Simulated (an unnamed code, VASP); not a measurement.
# One calculation of MoS2, two programs

```
CELL_PARAMETERS angstrom
3.22746 0.00000 0.00000
-1.61373 2.79507 0.00000
0.00000 0.00000 6.31247
ATOMIC_POSITIONS crystal
Mo 0.00000 0.00000 0.50000
S 0.33333 0.66667 0.25532
S 0.66667 0.33333 0.74468
```

Alike in both runs: task relaxation of cell and atoms; functional BLYP; dispersion D3(BJ); k mesh 12 × 12 × 6; no spin polarisation.

|  | VASP | unnamed code |
| --- | --- | --- |
| version | VASP 6.6.1 | unnamed code |
| potentials or method | VASP PAW PBE potentials, release 64 (Mo_sv, S), cutoff 600 eV | plane waves, PAW |
| occupations | fermi-dirac, width 0.1 eV | fermi-dirac |
| valence electrons in the cell | 26 | 26 |

|  | VASP | unnamed code | unnamed code less VASP |
| --- | --- | --- | --- |
| relaxed volume (Å³/atom) | 16.98 | 16.96 | -0.025 |
| relaxed length of the cell vector where the two differ most in proportion (Å) | 5.618 | 5.609 | -0.0089 |

VASP's potentials were made for PBE, not for BLYP.
